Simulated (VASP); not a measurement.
**Hf2SnTe6: single point with PBE**

Hf2SnTe6:

```xyz
9
Lattice="3.5474 2.0481 7.0057 -3.5474 2.0481 7.0057 0.0000 -4.0962 7.0057" Properties=species:S:1:pos:R:3 pbc="T T T"
Hf    0.0000    0.0000    7.0060
Hf    0.0000    0.0000   14.0111
Sn    0.0000    0.0000    0.0000
Te   -1.0401   -2.0467   12.2470
Te   -1.2524    1.9241   12.2470
Te    2.2925    0.1226   12.2470
Te   -2.2925   -0.1226    8.7701
Te    1.2524   -1.9241    8.7701
Te    1.0401    2.0467    8.7701
```

```
Program                : VASP 6.6.1
Task                   : single point
Functional             : PBE
Potentials or basis    : VASP PAW PBE potentials, release 64 (Hf_pv, Sn_d, Te)
Cutoff                 : 500 eV
k mesh                 : 6 × 6 × 6
Occupations            : fermi-dirac, width 0.15 eV
Spin                   : no spin polarisation
Dipole correction      : no
Further INCAR settings : ALGO = Normal; EDIFF = 1e-06; NBANDS = 45
```

```
Pressure               : -0.1 GPa
Largest force          : 0.020 eV/Å
Band gap on the k mesh : zero (bands 35 and 36 overlap by 0.73 eV)
```

Forces on the atoms (eV/Å):
```
Hf   0.000  0.000  0.001
Hf   0.000  0.000 -0.001
Sn   0.000  0.000  0.000
Te   0.012  0.000  0.016
Te  -0.006 -0.011  0.016
Te  -0.007  0.010  0.016
Te   0.007 -0.010 -0.016
Te   0.006  0.011 -0.016
Te  -0.012  0.000 -0.016
```

Levels at points of the mesh, in eV from the Fermi level:
```tsv
k point	band 33	band 34	band 35	band 36	band 37	band 38
(0.00, 0.00, 0.00)	0.08	0.16	0.34	0.34	1.77	1.79
(0.50, 0.00, 0.00)	-0.86	-0.42	-0.21	-0.09	1.32	1.32
(0.50, 0.50, 0.00)	-1.10	-0.72	-0.26	-0.15	1.42	1.65
(0.50, 0.50, 0.50)	-0.74	-0.11	0.24	0.24	1.72	1.84
```

Wall time 9.8 min on 1 thread of Oxide Virtual Turin-like Processor (shared host), peak memory 0.76 GiB.

Caveat: spin-orbit coupling is left out, which moves the levels of the heavy elements.
